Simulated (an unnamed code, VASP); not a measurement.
## Two plane-wave programs on Hg

```
CELL_PARAMETERS angstrom
3.26378 0.00000 0.00000
-1.63189 2.82652 0.00000
0.00000 0.00000 5.57650
ATOMIC_POSITIONS crystal
Hg 0.66667 0.33333 0.75000
Hg 0.33333 0.66667 0.25000
```

Alike in both runs: task single point; functional PBE; dispersion D3(BJ); k mesh 18 × 18 × 10; occupations gaussian, width 0.15 eV; no spin polarisation.

|  | VASP | unnamed code |
| --- | --- | --- |
| version | VASP 6.6.1 | unnamed code |
| potentials or method | VASP PAW PBE potentials, release 64 (Hg) | scalar-relativistic, plane waves, PAW |
| plane-wave cutoff (eV) | 520 | 420 |
| valence electrons in the cell | 24 | 40 |

```csv
,VASP,unnamed code,unnamed code less VASP
gap on the k mesh at the Fermi level (eV),none,none,-
pressure (GPa),0.1,-0.1,-0.22
"traceless stress, the component that is largest in VASP (GPa)",-0.74,-0.70,+0.043
```

A gap of «none» marks a metal or a gap that the smearing closes. VASP's potentials hold 24 valence electrons a cell and the unnamed code's 40, so a difference there can come from the potentials and not from the codes.

Spin-orbit coupling is off throughout.

Time and hardware:

|  | VASP | unnamed code |
| --- | --- | --- |
| wall time | not given | 9.5 s |
| run on | 1 core | 1 thread |
| processor | Intel Xeon 6975P-C (Granite Rapids) | Arm Neoverse V1 |
| launch command | `mpirun -np 1 vasp_std > vasp.out` | `dft run input.yaml --threads 1 --pin off --max-ram 2048MiB --backend cpu --events-out ev --progress --plain --runs-dir out` |

Each run was timed once on a host shared with other jobs, which can slow it. A run may also have computed things that aren't shown. The unnamed code was a development build. These times show the scale of the cost.
